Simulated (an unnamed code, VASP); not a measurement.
## Two plane-wave programs on Ba

File POSCAR:

```
Ba
1.0
    3.5534980377      0.0000000000      0.0000000000
   -1.7767490188      3.0774195729      0.0000000000
    0.0000000000      0.0000000000      5.7994142868
Ba
2
Direct
    0.3333333333      0.6666666667      0.2500000000
    0.6666666667      0.3333333333      0.7500000000
```

File INCAR.step1:

```
SYSTEM = Ba
  ALGO = Normal
  EDIFF = 1E-4
  ENCUT = 520
  GGA = PE
  ISMEAR = 0
  LASPH = .TRUE.
  LCHARG = .FALSE.
  LREAL = .FALSE.
  LWAVE = .TRUE.
  NBANDS = 17
  NELM = 100
  PREC = Accurate
  SIGMA = 0.1
```

INCAR.step2

```
SYSTEM = Ba
  ALGO = Normal
  EDIFF = 1E-6
  ENCUT = 520
  ISIF = 2
  ISMEAR = 0
  ISTART = 1
  LASPH = .TRUE.
  LCHARG = .FALSE.
  LMIXTAU = .TRUE.
  LREAL = .FALSE.
  LWAVE = .FALSE.
  METAGGA = R2SCAN
  NBANDS = 17
  NELM = 100
  PREC = Accurate
  SIGMA = 0.1
```

File KPOINTS:

```
k-points
0
G
  6 6 4
  0 0 0
```

Input for the unnamed code:

```yaml
crystal:
  lattice:
    - [3.5534980377, 0.0, 0.0]
    - [-1.7767490188, 3.0774195729, 0.0]
    - [0.0, 0.0, 5.7994142868]
  atoms:
    - { symbol: Ba, position: [0.3333333333, 0.6666666667, 0.25] }
    - { symbol: Ba, position: [0.6666666667, 0.3333333333, 0.75] }
basis:
  ecutwfc: 500
kpoints:
  mp_grid: { grid: [6, 6, 4] }
hamiltonian:
  xc: r2scan
scf:
  occupations: { method: gaussian, width: 0.1 }
output:
  forces: true
  stress: true
  eigenvalues: true
```

Alike in both runs: task single point; functional r2SCAN; k mesh 6 × 6 × 4; occupations gaussian, width 0.1 eV; no spin polarisation.

|  | VASP | unnamed code |
| --- | --- | --- |
| version | VASP 6.6.1 | unnamed code |
| potentials or method | VASP PAW PBE potentials, release 64 (Ba_sv) | scalar-relativistic, plane waves, PAW |
| plane-wave cutoff (eV) | 520 | 500 |
| valence electrons in the cell | 20 | 20 |

```tsv
	VASP	unnamed code	unnamed code less VASP
gap on the k mesh at the Fermi level (eV)	none	none	-
pressure (GPa)	14.2	11.9	-2.33
traceless stress, the component that is largest in VASP (GPa)	-4.00	-4.29	-0.292
```

VASP's potentials were made for PBE, not for r2SCAN. A gap of «none» marks a metal or a gap that the smearing closes.

Neither program's run includes spin-orbit coupling.

How long it took:

- unnamed code: 3.1 s of wall time on 1 thread of an AMD EPYC 7R43 (Zen 3), started by `dft run input.yaml --threads 1 --pin off --max-ram 2560MiB --backend cpu --events-out ev --progress --plain --runs-dir out`.

Each time is that of a single run on a shared host, so it is rough. A time includes anything else that the run computed. The unnamed code was a development build.
